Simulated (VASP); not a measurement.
# S (Pm-3m) in VASP: a series of runs

Runs on S. Level: PBE. Tasks: single point.

Program: VASP 6.6.1. These are calculated values, not measurements. Logs are shortened: lines on timing, memory, paths and dates and some standing lists are left out, and cuts for length are marked.

## (1) The cell of the first run

The structure is cubic, space group Pm-3m (No. 221). The conventional cell has a = 2.598 Å, b = 2.598 Å, c = 2.598 Å, α = 90.00°, β = 90.00°, γ = 90.00°. Within 3.4 Å of S (site symmetry m-3m) lie 6 S at 2.60 Å.

This isn't the form of S at room conditions, which is orthorhombic, of S8 rings.

## (2) Single point, PBE

File INCAR:

```
SYSTEM = S
PREC = Accurate
ENCUT = 520
EDIFF = 1E-6
ISMEAR = -1
SIGMA = 0.06122561905347299
LREAL = .False.
LASPH = .True.
NELM = 100
ALGO = Normal
ISIF = 2
LWAVE = .False.
LCHARG = .False.
GGA = PE
NBANDS = 9
```

File KPOINTS:

```
regular mesh
0
Gamma
  42 42 42
  0 0 0
```

File POSCAR:

```
S
1.0
    2.5982977516      0.0000000000      0.0000000000
    0.0000000000      2.5982977516      0.0000000000
    0.0000000000      0.0000000000      2.5982977516
S
1
Direct
    0.0000000000      0.0000000000      0.0000000000
```

Potentials or basis: VASP PAW PBE potentials, release 64 (S).

Command:

```console
$ cat potpaw_PBE.64/S/POTCAR > POTCAR
$ mpirun -np 1 vasp_std > vasp.out
```

OUTCAR:

```text
SYSTEM = S
   PREC = Accurate
   ENCUT = 520
   EDIFF = 1E-6
   ISMEAR = -1
   LREAL = .False.
   LASPH = .True.
   NELM = 100
   ISIF = 2
   GGA = PE

 ion  position               nearest neighbor table
   1  0.000  0.000  0.000-

  LATTYP: Found a simple cubic cell.
 ALAT       =     2.5982977516

  Lattice vectors:

 A1 = (   2.5982977516,   0.0000000000,   0.0000000000)
 A2 = (   0.0000000000,   2.5982977516,   0.0000000000)
 A3 = (   0.0000000000,   0.0000000000,   2.5982977516)

Analysis of symmetry for initial positions (statically):
=====================================================================
 Subroutine PRICEL returns:
 Original cell was already a primitive cell.

 Routine SETGRP: Setting up the symmetry group for a
 simple cubic supercell.

 Subroutine GETGRP returns: Found 48 space group operations
 (whereof 48 operations were pure point group operations)
 out of a pool of 48 trial point group operations.

The static configuration has the point symmetry O_h .

Analysis of symmetry for dynamics (positions and initial velocities):
=====================================================================
 Subroutine PRICEL returns:
 Original cell was already a primitive cell.

 Routine SETGRP: Setting up the symmetry group for a
 simple cubic supercell.

 Subroutine GETGRP returns: Found 48 space group operations
 (whereof 48 operations were pure point group operations)
 out of a pool of 48 trial point group operations.

The dynamic configuration has the point symmetry O_h .

 Subroutine INISYM returns: Found 48 space group operations
 (whereof 48 operations are pure point group operations),
 and found     1 'primitive' translations

----------------------------------------------------------------------------------------

                                     Primitive cell

  volume of cell :      17.5415

  direct lattice vectors                    reciprocal lattice vectors
     2.598297752  0.000000000  0.000000000     0.384867361  0.000000000  0.000000000
     0.000000000  2.598297752  0.000000000     0.000000000  0.384867361  0.000000000
     0.000000000  0.000000000  2.598297752     0.000000000  0.000000000  0.384867361

  length of vectors
     2.598297752  2.598297752  2.598297752     0.384867361  0.384867361  0.384867361

  position of ions in fractional coordinates (direct lattice)
     0.000000000  0.000000000  0.000000000

  ion indices of the primitive-cell ions
   primitive index   ion index
                 1           1

----------------------------------------------------------------------------------------

 KPOINTS: regular mesh

Automatic generation of k-mesh.
 Grid dimensions read from file:
 generate k-points for:   42   42   42

 Generating k-lattice:

  Cartesian coordinates                     Fractional coordinates (reciprocal lattice)
     0.009163509  0.000000000  0.000000000     0.023809524  0.000000000  0.000000000
     0.000000000  0.009163509  0.000000000     0.000000000  0.023809524  0.000000000
     0.000000000  0.000000000  0.009163509     0.000000000  0.000000000  0.023809524

  Length of vectors
     0.009163509  0.009163509  0.009163509

  Shift w.r.t. Gamma in fractional coordinates (k-lattice)
     0.000000000  0.000000000  0.000000000

 Subroutine IBZKPT returns following result:
 ===========================================

 Found   2024 irreducible k-points:

 Following reciprocal coordinates:
            Coordinates               Weight
  0.000000  0.000000  0.000000      1.000000
  0.023810  0.000000  0.000000      6.000000
  0.047619  0.000000  0.000000      6.000000
  0.071429  0.000000  0.000000      6.000000
  0.095238  0.000000  0.000000      6.000000
  0.119048  0.000000  0.000000      6.000000
[... 16 lines left out ...]
  0.023810  0.023810  0.000000     12.000000
  0.047619  0.023810  0.000000     24.000000
 [... further k-points ...]
   k-points           NKPTS =   2024   k-points in BZ     NKDIM =   2024   number of bands    NBANDS=      9
   number of dos      NEDOS =    301   number of ions     NIONS =      1
   total plane-waves  NPLWV =   8000
   dimension x,y,z NGX =    20 NGY =   20 NGZ =   20
   dimension x,y,z NGXF=    40 NGYF=   40 NGZF=   40
   ions per type =               1
   NGX,Y,Z   is equivalent  to a cutoff of  12.80, 12.80, 12.80 a.u.
   NGXF,Y,Z  is equivalent  to a cutoff of  25.59, 25.59, 25.59 a.u.
 SYSTEM =  S
   PREC   = accura    normal or accurate (medium, high low for compatibility)
   ISTART =      0    job   : 0-new  1-cont  2-samecut
   ICHARG =      2    charge: 1-file 2-atom 10-const
   ISPIN  =      1    spin polarized calculation?
   LNONCOLLINEAR =      F non collinear calculations
   LSORBIT =      F    spin-orbit coupling
   LASPH  =      T    aspherical Exc in radial PAW
   ENCUT  =  520.0 eV  38.22 Ry    6.18 a.u.   4.83  4.83  4.83*2*pi/ulx,y,z
   NELM   =    100;   NELMIN=  2; NELMDL= -5     # of ELM steps
   EDIFF  = 0.1E-05   stopping-criterion for ELM
   LREAL  =      F    real-space projection
   EDIFFG = 0.1E-04   stopping-criterion for IOM
   NSW    =      0    number of steps for IOM
   IBRION =     -1    ionic relax: 0-MD 1-quasi-New 2-CG
   NFREE  =      0    steps in history (QN), initial steepest desc. (CG)
   ISIF   =      2    stress and relaxation
   ISYM   =      2    0-nonsym 1-usesym 2-fastsym
   POTIM  = 0.5000    time-step for ionic-motion
   TEBEG  =    0.0;   TEEND  =   0.0 temperature during run
   PSTRESS=    0.0 pullay stress
   NELECT =       6.0000    total number of electrons
   NUPDOWN=      -1.0000    fix difference up-down
   EMIN   =  10.00;   EMAX   =-10.00  energy-range for DOS
   EFERMI =   0.00;   METHOD = LEGACY
   ISMEAR =    -1;   SIGMA  =   0.06  broadening in eV -4-tet -1-fermi 0-gaus
   EFERMI_NEDOS =   21; number of points for ismear=-14 and -15
   IALGO  =     38    algorithm
   IMIX   =      4    mixing-type and parameters
     AMIX     =   0.40;   BMIX     =  1.00
     AMIX_MAG =   1.60;   BMIX_MAG =  1.00
  volume/ion in A,a.u.               =      17.54       118.38
  Fermi-wavevector in a.u.,A,eV,Ry     =   1.144906  2.163558 17.834636  1.310809
  Thomas-Fermi vector in A             =   2.281596
   LORBIT       =      0    0 simple, 1 ext, 2 COOP (PROOUT), +10 PAW based schemes
   GGA     = PE    functional components
   LHFCALC =     F    Hartree Fock is set to
   AEXX    =    0.0000 exact exchange contribution
   IVDW    =     0    specifies the selected vdW correction
   LEPSILON=     F    determine dielectric tensor
   LRPA    =     F    only Hartree local field effects (RPA)
 non-spin polarized calculation
  energy-cutoff  :      520.00
  volume of cell :       17.54
 maximum number of plane-waves:       487
 NGX is ok and might be reduce to    20

 number of electron       6.0000001 magnetization

 Free energy of the ion-electron system (eV)
  ---------------------------------------------------
  ext. energy  EPLUGINS =         0.00000000
  ---------------------------------------------------
  free energy    TOTEN  =        -3.51051349 eV

  energy without entropy =       -3.50448172  energy(sigma->0) =       -3.50749761

 E-fermi :   6.6662     XC(G=0): -10.4665

 val. band max:        6.6620058754   @ k =   0.4048   0.1667   0.0952
 cond. band min:       6.6662520155   @ k =   0.4286   0.1667   0.0238
 fundamental gap:      0.0042461401
 Fermi energy:         6.6661918422

 k-point     1 :       0.0000    0.0000    0.0000
  band No.  band energies     occupation
      1     -10.0790      2.00000
      2       8.1113      0.00000
      3       8.1113      0.00000
      4       8.1113      0.00000
      5      14.1382      0.00000
      6      14.1382      0.00000
      7      16.8502      0.00000
      8      28.1471      0.00000
      9      28.1471      0.00000

 k-point     2 :       0.0238    0.0000    0.0000
  band No.  band energies     occupation
      1     -10.0692      2.00000
      2       8.0041      0.00000
      3       8.1179      0.00000
      4       8.1179      0.00000
      5      14.1467      0.00000
      6      14.2350      0.00000
      7      16.8865      0.00000
      8      28.0577      0.00000
      9      28.0699      0.00000

 k-point     3 :       0.0476    0.0000    0.0000
  band No.  band energies     occupation
      1     -10.0399      2.00000
      2       7.7043      0.00000
      3       8.1375      0.00000
      4       8.1375      0.00000
      5      14.1720      0.00000
      6      14.4977      0.00000
      7      17.0005      0.00000
      8      27.8052      0.00000
      9      27.8616      0.00000

 k-point     4 :       0.0714    0.0000    0.0000
  band No.  band energies     occupation
      1      -9.9913      2.00000
      2       7.2618      0.00012
      3       8.1699      0.00000
      4       8.1699      0.00000
      5      14.2139      0.00000
      6      14.8602      0.00000
      7      17.2076      0.00000
      8      27.4265      0.00000
      9      27.4269      0.00000
[... 205 lines left out ...]
 k-point    22 :       0.5000    0.0000    0.0000
  band No.  band energies     occupation
      1      -7.4242      2.00000
      2      -1.1480      2.00000
      3       9.5778      0.00000
      4       9.5778      0.00000
      5      16.1454      0.00000
      6      20.1292      0.00000
      7      20.4934      0.00000
      8      20.4934      0.00000
      9      21.1236      0.00000

 k-point    23 :       0.0238    0.0238    0.0000
  band No.  band energies     occupation
      1     -10.0594      2.00000
      2       7.9978      0.00000
      3       8.0237      0.00000
      4       8.1244      0.00000
      5      14.1990      0.00000
      6      14.2885      0.00000
      7      16.9218      0.00000
      8      27.9792      0.00000
      9      28.0534      0.00000

 k-point    24 :       0.0476    0.0238    0.0000
  band No.  band energies     occupation
      1     -10.0301      2.00000
      2       7.7095      0.00000
      3       8.0325      0.00000
      4       8.1440      0.00000
      5      14.2410      0.00000
      6      14.5364      0.00000
      7      17.0329      0.00000
      8      27.7157      0.00000
      9      27.8162      0.00000

 [... further k-points ...]

------------------------ aborting loop because EDIFF is reached ----------------------------------------

  FORCE on cell =-STRESS in cart. coord.  units (eV):
  Direction    XX          YY          ZZ          XY          YZ          ZX
  --------------------------------------------------------------------------------------
  -------------------------------------------------------------------------------------
  Total       -0.1778923     -0.1778923     -0.1778923     -0.0000000     -0.0000000      0.0000000
  in kB      -16.2480379    -16.2480379    -16.2480379     -0.0000000     -0.0000000      0.0000000
  external PRESSURE =     -16.2480379 kB  Pullay stress =       0.0000000 kB

 VOLUME and BASIS-vectors are now :
 -----------------------------------------------------------------------------
  energy-cutoff  :      520.00
  volume of cell :       17.54
      direct lattice vectors                 reciprocal lattice vectors
     2.598297752  0.000000000  0.000000000     0.384867361  0.000000000  0.000000000
     0.000000000  2.598297752  0.000000000     0.000000000  0.384867361  0.000000000
     0.000000000  0.000000000  2.598297752     0.000000000  0.000000000  0.384867361

 POSITION                                       TOTAL-FORCE (eV/Angst)
 -----------------------------------------------------------------------------------
      0.00000      0.00000      0.00000         0.000000      0.000000      0.000000
 -----------------------------------------------------------------------------------
    total drift:                               -0.000000     -0.000000      0.000000

  FREE ENERGIE OF THE ION-ELECTRON SYSTEM (eV)
  ---------------------------------------------------
  free  energy   TOTEN  =        -3.5105134949 eV

  energy  without entropy=       -3.5044817156  energy(sigma->0) =       -3.50749761
```

Wall time 65 s (1 thread of Intel Xeon 6975P-C (Granite Rapids), shared host); peak memory 0.35 GiB.

Results:

```yaml
Free_energy: -3.5105 eV
Pressure: -1.6 GPa
Band_gap_on_the_k_mesh: zero (bands 3 and 4 overlap by 6.60 eV)
```

## (3) Single point, PBE

This run uses another cell than the first one, of 17.89 Å³/atom.

File INCAR:

```
SYSTEM = S
  PREC = Accurate
  ENCUT = 520
  EDIFF = 1E-6
  ISMEAR = -1
  SIGMA = 0.06122561905347299
  LREAL = .FALSE.
  LASPH = .TRUE.
  NELM = 60
  ALGO = Normal
  ISIF = 2
  LWAVE = .FALSE.
  LCHARG = .FALSE.
  GGA = PE
  NBANDS = 9
```

File KPOINTS:

```
Automatic mesh
0
G
  42 42 42
  0 0 0
```

File POSCAR:

```
S
1.0
    2.6151702877      0.0000000000      0.0000000000
    0.0000000000      2.6151702877      0.0000000000
    0.0000000000      0.0000000000      2.6151702877
S
1
Direct
    0.0000000000      0.0000000000      0.0000000000
```

Potentials or basis: VASP PAW PBE potentials, release 64 (S).

Command:

```console
$ cat potpaw_PBE.64/S/POTCAR > POTCAR
$ mpirun -np 1 vasp_std > vasp.out
```

OUTCAR:

```text
SYSTEM = S
   PREC = Accurate
   ENCUT = 520
   EDIFF = 1E-6
   ISMEAR = -1
   LREAL = .FALSE.
   LASPH = .TRUE.
   NELM = 60
   ISIF = 2
   GGA = PE

 ion  position               nearest neighbor table
   1  0.000  0.000  0.000-

  LATTYP: Found a simple cubic cell.
 ALAT       =     2.6151702877

  Lattice vectors:

 A1 = (   2.6151702877,   0.0000000000,   0.0000000000)
 A2 = (   0.0000000000,   2.6151702877,   0.0000000000)
 A3 = (   0.0000000000,   0.0000000000,   2.6151702877)

Analysis of symmetry for initial positions (statically):
=====================================================================
 Subroutine PRICEL returns:
 Original cell was already a primitive cell.

 Routine SETGRP: Setting up the symmetry group for a
 simple cubic supercell.

 Subroutine GETGRP returns: Found 48 space group operations
 (whereof 48 operations were pure point group operations)
 out of a pool of 48 trial point group operations.

The static configuration has the point symmetry O_h .

[... 161 lines left out ...]
 cond. band min:       6.3852442640   @ k =   0.2857   0.2381   0.1667
 fundamental gap:      0.0043393880
 Fermi energy:         6.3842856810

 k-point     1 :       0.0000    0.0000    0.0000
  band No.  band energies     occupation
      1     -10.1614      2.00000
      2       7.7998      0.00000
      3       7.7998      0.00000
      4       7.7998      0.00000
      5      13.9316      0.00000
      6      13.9316      0.00000
      7      16.4337      0.00000
      8      27.7103      0.00000
      9      27.7103      0.00000
[... 265 lines left out ...]
 k-point    24 :       0.0476    0.0238    0.0000
  band No.  band energies     occupation
      1     -10.1136      2.00000
      2       7.4130      0.00000
      3       7.7240      0.00000
      4       7.8316      0.00000
      5      14.0310      0.00000
      6      14.3138      0.00000
      7      16.6147      0.00000
      8      27.2879      0.00000
      9      27.3729      0.00000

 [... further k-points ...]

------------------------ aborting loop because EDIFF is reached ----------------------------------------

  FORCE on cell =-STRESS in cart. coord.  units (eV):
  Direction    XX          YY          ZZ          XY          YZ          ZX
  --------------------------------------------------------------------------------------
  -------------------------------------------------------------------------------------
  Total       -0.3431748     -0.3431748     -0.3431748      0.0000000      0.0000000     -0.0000000
  in kB      -30.7415684    -30.7415684    -30.7415684      0.0000000      0.0000000     -0.0000000
  external PRESSURE =     -30.7415684 kB  Pullay stress =       0.0000000 kB

 VOLUME and BASIS-vectors are now :
 -----------------------------------------------------------------------------
  energy-cutoff  :      520.00
  volume of cell :       17.89
      direct lattice vectors                 reciprocal lattice vectors
     2.615170288  0.000000000  0.000000000     0.382384277  0.000000000  0.000000000
     0.000000000  2.615170288  0.000000000     0.000000000  0.382384277  0.000000000
     0.000000000  0.000000000  2.615170288     0.000000000  0.000000000  0.382384277

 POSITION                                       TOTAL-FORCE (eV/Angst)
 -----------------------------------------------------------------------------------
      0.00000      0.00000      0.00000         0.000000      0.000000      0.000000
 -----------------------------------------------------------------------------------
    total drift:                               -0.000000     -0.000000      0.000000

  FREE ENERGIE OF THE ION-ELECTRON SYSTEM (eV)
  ---------------------------------------------------
  free  energy   TOTEN  =        -3.5055515224 eV

  energy  without entropy=       -3.4994079666  energy(sigma->0) =       -3.50247974
```

OSZICAR:

```text
N       E                     dE             d eps       ncg     rms          rms(c)
DAV:   1     0.866297532248E+01    0.86630E+01   -0.28478E+03 37051   0.550E+02
DAV:   2    -0.321236486741E+01   -0.11875E+02   -0.11352E+02 51694   0.785E+01
DAV:   3    -0.349844215576E+01   -0.28608E+00   -0.28376E+00 42945   0.109E+01
DAV:   4    -0.349938075626E+01   -0.93860E-03   -0.93846E-03 54738   0.726E-01
DAV:   5    -0.349938197387E+01   -0.12176E-05   -0.12168E-05 44452   0.195E-02    0.902E+00
DAV:   6    -0.350282777631E+01   -0.34458E-02   -0.10168E-03 44454   0.239E-01    0.542E+00
DAV:   7    -0.350547881142E+01   -0.26510E-02   -0.22354E-03 38827   0.354E-01    0.773E-02
DAV:   8    -0.350553796450E+01   -0.59153E-04   -0.10460E-04 43631   0.646E-02    0.179E-02
DAV:   9    -0.350555025642E+01   -0.12292E-04   -0.10722E-05 41323   0.212E-02    0.742E-03
DAV:  10    -0.350555133571E+01   -0.10793E-05   -0.40756E-06 39732   0.117E-02    0.318E-03
DAV:  11    -0.350555152236E+01   -0.18666E-06   -0.15996E-07 25183   0.231E-03
   1 F= -.35055515E+01 E0= -.35024797E+01  d E =-.614356E-02
```

stdout:

```text
POSCAR found type information on POSCAR S
 POSCAR found :  1 types and       1 ions
 scaLAPACK will be used
 LDA part: xc-table for (Slater+PW92), standard interpolation
 POSCAR, INCAR and KPOINTS ok, starting setup
 FFT: planning ... GRIDC
 FFT: planning ... GRID_SOFT
 FFT: planning ... GRID
 WAVECAR not read
 entering main loop
```

It took 68 s on 1 thread of Intel Xeon 6975P-C (Granite Rapids), shared host; peak memory 0.36 GiB.

Results:

```yaml
Free_energy: -3.5056 eV
Pressure: -3.1 GPa
Band_gap_on_the_k_mesh: zero (bands 3 and 4 overlap by 6.44 eV)
```

Caveat: the cell stands under tension.

## (4) Single point, PBE

This run uses another cell than the first one, of 18.23 Å³/atom.

File INCAR:

```
SYSTEM = S
ALGO = Normal ; EDIFF = 1E-6
ENCUT = 520 ; GGA = PE
ISIF = 2 ; ISMEAR = -1
LASPH = .True. ; LCHARG = .False.
LREAL = .False. ; LWAVE = .False.
NBANDS = 9 ; NELM = 100
PREC = Accurate ; SIGMA = 0.06122561905347299
```

File KPOINTS:

```
k-points
0
Gamma
  42 42 42
  0 0 0
```

File POSCAR:

```
S
1.0
    2.6318278724      0.0000000000      0.0000000000
    0.0000000000      2.6318278724      0.0000000000
    0.0000000000      0.0000000000      2.6318278724
S
1
Direct
    0.0000000000      0.0000000000      0.0000000000
```

Command:

```console
$ cat potpaw_PBE.64/S/POTCAR > POTCAR
$ mpirun -np 1 vasp_std > vasp.out
```

Wall time 67 s (1 thread of Intel Xeon 6975P-C (Granite Rapids), shared host); peak memory 0.37 GiB.

The run converged. Its results:

```yaml
Free_energy: -3.4977 eV
Pressure: -4.4 GPa
Band_gap_on_the_k_mesh: zero (bands 3 and 4 overlap by 6.28 eV)
```

Levels at points of the mesh, in eV from the Fermi level:
| k point | band 1 | band 2 | band 3 | band 4 | band 5 | band 6 | band 7 | band 8 |
| --- | --- | --- | --- | --- | --- | --- | --- | --- |
| (0.00, 0.00, 0.00) | -16.35 | 1.39 | 1.39 | 1.39 | 7.62 | 7.62 | 9.92 | 21.18 |
| (0.50, 0.00, 0.00) | -13.86 | -7.44 | 2.76 | 2.76 | 9.56 | 13.16 | 13.79 | 13.79 |
| (0.50, 0.50, 0.00) | -11.38 | -5.33 | -5.33 | 3.12 | 3.97 | 13.63 | 15.63 | 15.63 |
| (0.50, 0.50, 0.50) | -8.81 | -3.52 | -3.52 | -3.52 | 6.09 | 6.09 | 6.09 | 12.10 |

Caveat: the cell stands under tension.

## (5) Summary

```tsv
cell	gap on the mesh (eV)	pressure (GPa)
a = 2.598 Å, 1 atom	none	-1.6
a = 2.615 Å, 1 atom	none	-3.1
a = 2.632 Å, 1 atom	none	-4.4
```

Alike in all rows: task single point; level PBE; potentials or basis VASP PAW PBE potentials, release 64 (S); no spin polarisation; k mesh 42 × 42 × 42; cutoff (eV) 520; smearing fermi-dirac 0.0612256 eV.

Caveats: the cell stands under tension (at least some runs).

Total energies depend on the potentials used, so only differences within one code and one set of settings carry meaning.
